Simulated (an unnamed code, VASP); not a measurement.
# Two plane-wave programs on CuO

```
Cu O
1.0
     2.87950    0.00000    0.00000
     0.03907    2.87928    0.00000
     0.01750    0.01724    5.17634
Cu O
2 2
Direct
  0.50000 0.00000 0.50000
  0.00000 0.50000 0.00000
  0.00158 0.99833 0.25011
  0.99842 0.00167 0.74989
```

Alike in both runs: task single point; functional PBEsol; k mesh 7 × 7 × 4; occupations gaussian, width 0.05 eV; no spin polarisation.

|  | VASP | unnamed code |
| --- | --- | --- |
| version | VASP 6.6.1 | unnamed code |
| potentials or method | VASP PAW PBE potentials, release 64 (Cu_sv_GW, O) | scalar-relativistic, plane waves, PAW |
| plane-wave cutoff (eV) | 820 | 420 |
| valence electrons in the cell | 50 | 50 |

|  | VASP | unnamed code | unnamed code less VASP |
| --- | --- | --- | --- |
| gap on the k mesh at the Fermi level (eV) | none | none | - |
| pressure (GPa) | -2.5 | -2.0 | +0.51 |
| traceless stress, the component that is largest in VASP (GPa) | -2.53 | -2.58 | -0.050 |
| rms of the force components (eV/Å) | 0.005 | 0.005 | 0.0000 |

VASP's potentials were made for PBE, not for PBEsol. Atom by atom the forces differ by 0.000 eV/Å (rms over components). A gap of «none» marks a metal or a gap that the smearing closes.

Cost of the runs:

|  | VASP | unnamed code |
| --- | --- | --- |
| wall time | not given | 6.1 s |
| run on | 1 core | 1 thread |
| processor | Intel Xeon 6975P-C (Granite Rapids) | Intel Xeon Platinum 8259CL (Skylake/Cascade Lake) |
| launch command | `mpirun -np 1 vasp_std > vasp.out` | `dft run input.yaml --threads 1 --pin off --max-ram 2560MiB --backend cpu --events-out ev --progress --plain --runs-dir out` |

Each time is that of a single run on a host shared with other jobs, which can slow it. A run may also have computed things that aren't shown. The unnamed code was a development build.
